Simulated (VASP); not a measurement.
# TaS2 (v_r2.a) in VASP: single point with PBEsol+D3(BJ)

Aim: the single point of TaS2 (v_r2.a) with PBEsol+D3(BJ).

Everything below comes from runs of VASP 6.6.1. Logs are shortened: lines on timing, memory, paths and dates and some standing lists are left out, and cuts for length are marked.

**1. The cell of the first run**

The cell holds a slab with vacuum, 3 atoms: a = 3.228 Å, b = 3.228 Å, c = 24.520 Å, α = 90.00°, β = 90.00°, γ = 120.00°.

**2. Single point, PBEsol+D3(BJ)**

INCAR

```
SYSTEM = TaS2
PREC     = Accurate       ! precision mode
ENCUT    = 400            ! plane-wave cutoff, eV
EDIFF    = 1E-6           ! SCF threshold, eV
ISMEAR   = 0              ! smearing method
SIGMA    = 0.04           ! smearing width, eV
LREAL    = .FALSE.        ! projectors in reciprocal space
LASPH    = .TRUE.         ! aspherical terms in the spheres
NELM     = 120            ! most SCF steps
ALGO     = Normal         ! electronic algorithm
ISIF     = 2              ! what is computed and relaxed
LWAVE    = .FALSE.        ! write WAVECAR
LCHARG   = .FALSE.        ! write CHGCAR
LDIPOL   = .TRUE.       
IDIPOL   = 3            
DIPOL    = 0.5 0.5 0.368
GGA      = PS             ! functional
IVDW     = 12             ! dispersion correction
NBANDS   = 18             ! bands
GGA_COMPAT= .FALSE.      
NELMDL   = -8
```

KPOINTS

```
regular mesh
0
G
  12 12 1
  0 0 0
```

POSCAR

```
TaS2
1.0
    3.2277827232      0.0000000000      0.0000000000
   -1.6138913616      2.7953418362      0.0000000000
    0.0000000000      0.0000000000     24.5200000000
S Ta
2 1
Direct
    0.6666666667      0.3333333333      0.3041032123
    0.6666666667      0.3333333333      0.4326713222
    0.3333333333      0.6666666667      0.3687121457
```

Potentials or basis: VASP PAW PBE potentials, release 64 (S, Ta_pv).

On the command line:

```console
cat potpaw_PBE.64/S/POTCAR potpaw_PBE.64/Ta_pv/POTCAR > POTCAR
mpirun -np 1 vasp_std > vasp.out
```

OUTCAR:

```text
SYSTEM = TaS2
   PREC = Accurate
   ENCUT = 400
   EDIFF = 1E-6
   ISMEAR = 0
   LREAL = .FALSE.
   LASPH = .TRUE.
   NELM = 120
   ISIF = 2
   GGA = PS
   IVDW = 12
   NELMDL = -8
 IVDW          = 12

 ion  position               nearest neighbor table
   1  0.667  0.333  0.304-   3 2.45   3 2.45   3 2.45
   2  0.667  0.333  0.433-   3 2.44   3 2.44   3 2.44
   3  0.333  0.667  0.369-   2 2.44   2 2.44   2 2.44   1 2.45   1 2.45   1 2.45

  LATTYP: Found a hexagonal cell.
 ALAT       =     3.2277827232
 C/A-ratio  =     7.5965460202

  Lattice vectors:

 A1 = (   3.2277827232,   0.0000000000,   0.0000000000)
 A2 = (  -1.6138913616,   2.7953418362,   0.0000000000)
 A3 = (   0.0000000000,   0.0000000000,  24.5200000000)

Analysis of symmetry for initial positions (statically):
=====================================================================
 Subroutine PRICEL returns:
 Original cell was already a primitive cell.

 Routine SETGRP: Setting up the symmetry group for a
 hexagonal supercell.

 Subroutine GETGRP returns: Found  6 space group operations
 (whereof  6 operations were pure point group operations)
 out of a pool of 24 trial point group operations.

The static configuration has the point symmetry C_3v.

Analysis of symmetry for dynamics (positions and initial velocities):
=====================================================================
 Subroutine PRICEL returns:
 Original cell was already a primitive cell.

 Routine SETGRP: Setting up the symmetry group for a
 hexagonal supercell.

 Subroutine GETGRP returns: Found  6 space group operations
 (whereof  6 operations were pure point group operations)
 out of a pool of 24 trial point group operations.

The dynamic configuration has the point symmetry C_3v.

 Subroutine INISYM returns: Found  6 space group operations
 (whereof  6 operations are pure point group operations),
 and found     1 'primitive' translations

----------------------------------------------------------------------------------------

                                     Primitive cell

  volume of cell :     221.2380

  direct lattice vectors                    reciprocal lattice vectors
     3.227782723  0.000000000  0.000000000     0.309810197  0.178869000  0.000000000
    -1.613891362  2.795341836  0.000000000     0.000000000  0.357738001  0.000000000
     0.000000000  0.000000000 24.520000000     0.000000000  0.000000000  0.040783034

  length of vectors
     3.227782723  3.227782723 24.520000000     0.357738001  0.357738001  0.040783034

  position of ions in fractional coordinates (direct lattice)
[... 84 lines left out ...]
   TEBEG  =    0.0;   TEEND  =   0.0 temperature during run
   PSTRESS=    0.0 pullay stress
   NELECT =      23.0000    total number of electrons
   NUPDOWN=      -1.0000    fix difference up-down
   EMIN   =  10.00;   EMAX   =-10.00  energy-range for DOS
   EFERMI =   0.00;   METHOD = LEGACY
   ISMEAR =     0;   SIGMA  =   0.04  broadening in eV -4-tet -1-fermi 0-gaus
   EFERMI_NEDOS =   21; number of points for ismear=-14 and -15
   IALGO  =     38    algorithm
   IMIX   =      4    mixing-type and parameters
     AMIX     =   0.40;   BMIX     =  1.00
     AMIX_MAG =   1.60;   BMIX_MAG =  1.00
  volume/ion in A,a.u.               =      73.75       497.66
  Fermi-wavevector in a.u.,A,eV,Ry     =   0.769776  1.454665  8.062196  0.592555
  Thomas-Fermi vector in A             =   1.870837
   LORBIT       =      0    0 simple, 1 ext, 2 COOP (PROOUT), +10 PAW based schemes
   GGA     = PS    functional components
   LHFCALC =     F    Hartree Fock is set to
   AEXX    =    0.0000 exact exchange contribution
   IVDW    =    12    specifies the selected vdW correction
   LEPSILON=     F    determine dielectric tensor
   LRPA    =     F    only Hartree local field effects (RPA)
 non-spin polarized calculation
 Gauss-broadening in eV      SIGMA  =   0.04
  energy-cutoff  :      400.00
  volume of cell :      221.24
 maximum number of plane-waves:      4042
 NGX is ok and might be reduce to    24
   NGX = 11   NGY = 11   NGZ = 79

 dipolmoment           0.000000      0.000000      0.000328 electrons x Angstroem

 number of electron      23.0000005 magnetization

 dipolmoment           0.000000      0.000000     -0.001919 electrons x Angstroem

 Free energy of the ion-electron system (eV)
  ---------------------------------------------------
  ext. energy  EPLUGINS =         0.00000000
  ---------------------------------------------------
  free energy    TOTEN  =       -24.54856227 eV

  energy without entropy =      -24.54651495  energy(sigma->0) =      -24.54753861

 E-fermi :  -3.2079     XC(G=0):  -3.0974

 val. band max:       -3.2365195275   @ k =   0.1667   0.1667   0.0000
 cond. band min:      -3.0690185269   @ k =   0.3333   0.1667   0.0000
 fundamental gap:      0.1675010006
 Fermi energy:        -3.2078901951

 k-point     1 :       0.0000    0.0000    0.0000
  band No.  band energies     occupation
      1     -37.4221      2.00000
      2     -37.2264      2.00000
      3     -37.2264      2.00000
      4     -17.4141      2.00000
      5     -15.7788      2.00000
      6      -9.0364      2.00000
[... 376 lines left out ...]
      5     -14.9941      2.00000
      6      -8.3830      2.00000
[... 10 lines left out ...]
     17       3.9937      0.00000
     18       4.4584      0.00000

------------------------ aborting loop because EDIFF is reached ----------------------------------------

 vacuum level on the upper side and lower side of the slab       (xc-potential included)        -0.027         0.011

 Edisp (eV)   -0.73671

 E8    (eV) :    -0.5016

  FORCE on cell =-STRESS in cart. coord.  units (eV):
  Direction    XX          YY          ZZ          XY          YZ          ZX
  --------------------------------------------------------------------------------------
  -------------------------------------------------------------------------------------
  Total       1.49783     1.49783     0.12115     0.00000     0.00000     0.00000
  in kB      10.84710    10.84710     0.87733     0.00000     0.00000     0.00000
  external pressure =        7.52 kB  Pullay stress =        0.00 kB

 VOLUME and BASIS-vectors are now :
 -----------------------------------------------------------------------------
  energy-cutoff  :      400.00
  volume of cell :      221.24
      direct lattice vectors                 reciprocal lattice vectors
     3.227782723  0.000000000  0.000000000     0.309810197  0.178869000  0.000000000
    -1.613891362  2.795341836  0.000000000     0.000000000  0.357738001  0.000000000
     0.000000000  0.000000000 24.520000000     0.000000000  0.000000000  0.040783034

 POSITION                                       TOTAL-FORCE (eV/Angst)
 -----------------------------------------------------------------------------------
      1.61389      0.93178      7.45661        -0.000000      0.000000      0.055752
      1.61389      0.93178     10.60910         0.000000     -0.000000      0.150483
     -0.00000      1.86356      9.04082        -0.000000      0.000000     -0.206235
 -----------------------------------------------------------------------------------
    total drift:                               -0.000000      0.000000     -0.000489

  FREE ENERGIE OF THE ION-ELECTRON SYSTEM (eV)
  ---------------------------------------------------
  free  energy   TOTEN  =       -25.2852704473 eV

  energy  without entropy=      -25.2832231277  energy(sigma->0) =      -25.28424679

 vacuum level on the upper side and lower side of the slab         2.658         2.716
```

OSZICAR:

```text
N       E                     dE             d eps       ncg     rms          rms(c)
DAV:   1     0.122220183749E+03    0.12222E+03   -0.93937E+03   836   0.773E+02
DAV:   2    -0.137314851765E+02   -0.13595E+03   -0.13386E+03   932   0.188E+02
DAV:   3    -0.257243299376E+02   -0.11993E+02   -0.11946E+02   974   0.563E+01
[... 18 lines left out ...]
DAV:  22    -0.245485400170E+02   -0.27417E-04   -0.61333E-07   724   0.340E-03    0.106E-03
DAV:  23    -0.245485562914E+02   -0.16274E-04   -0.59004E-07   756   0.227E-03    0.875E-04
DAV:  24    -0.245485597524E+02   -0.34610E-05   -0.79875E-08   718   0.116E-03    0.208E-04
DAV:  25    -0.245485616089E+02   -0.18565E-05   -0.38892E-08   678   0.600E-04    0.118E-04
DAV:  26    -0.245485622675E+02   -0.65860E-06   -0.12477E-08   566   0.348E-04
   1 F= -.25285270E+02 E0= -.25284247E+02  d E =-.204732E-02
```

It took 70 s on 1 thread of Intel Xeon Platinum 8375C at 2.90GHz (Ice Lake), shared host; peak memory 0.28 GiB.

Results:

```
Free energy                : -25.2853 eV
Largest force              : 0.206 eV/Å
Dispersion energy per atom : -0.246 eV
```

Forces on the atoms (eV/Å):
```
S    0.000  0.000  0.056
S    0.000  0.000  0.150
Ta   0.000  0.000 -0.206
```

Caveat: the PAW data sets were made with another functional, which shifts forces and pressure a little; spin-orbit coupling is left out, which moves the levels of the heavy elements.
